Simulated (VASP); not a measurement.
Crystal: PbS.

```
Pb S
1.0
     0.00000    2.96575    2.96575
     2.96575    0.00000    2.96575
     2.96575    2.96575    0.00000
Pb S
1 1
Direct
  0.00000 0.00000 0.00000
  0.50000 0.50000 0.50000
```

* Program: VASP 6.6.1
* Task: relaxation of cell and atoms
* Functional: LDA
* Potentials or basis: VASP PAW LDA potentials, release 64 (Pb_d, S)
* Cutoff: 500 eV
* k mesh: 10 × 10 × 10
* Occupations: gaussian, width 0.01 eV
* Spin: no spin polarisation

At the start: pressure -2.5 GPa; volume 26.09 Å³/atom.

**Question.** How do energy, volume and symmetry change on relaxing?

**Answer.** Over 18 steps the energy falls by 8.9 meV/atom and the volume is 25.00 Å³/atom (-4.2 %); space group Fm-3m (No. 225, to 0.1 Å) before and after.

The path:
```
step  energy change (eV)  largest force (eV/Å)  pressure (GPa)  volume (Å³)
   1              0.0000                0.0000           -2.54        52.17
   2             -0.0147                0.0000            1.10        49.12
   3             -0.0177                0.0000            0.02        49.98
   4             -0.0177                0.0000           -0.03        50.03
   5             -0.0177                0.0000           -0.03        50.03
   6             -0.0177                0.0000           -0.03        50.03
   7             -0.0177                0.0000           -0.03        50.03
   8             -0.0177                0.0000           -0.03        50.03
   9             -0.0177                0.0000           -0.03        50.03
  10             -0.0177                0.0000           -0.03        50.03
  11             -0.0177                0.0000           -0.03        50.03
  12             -0.0177                0.0000           -0.03        50.03
  13             -0.0177                0.0000           -0.03        50.02
  14             -0.0177                0.0000           -0.03        50.02
  15             -0.0177                0.0000           -0.03        50.02
  16             -0.0178                0.0000           -0.02        50.02
  17             -0.0178                0.0000           -0.01        50.01
  18             -0.0178                0.0000            0.00        49.99
```

Final structure:
```
CELL_PARAMETERS angstrom
0.00000 2.92386 2.92386
2.92386 0.00000 2.92386
2.92386 2.92386 0.00000
ATOMIC_POSITIONS crystal
Pb 0.00000 0.00000 0.00000
S 0.50000 0.50000 0.50000
```

Run time: the LDA cell relaxation behind this (2 atoms in its input) took 2.1 min (wall time) on one MPI rank of Intel Xeon 8481C. Command: `mpirun -np 1 vasp_std > vasp.out`. The host was shared, so the time is rough.
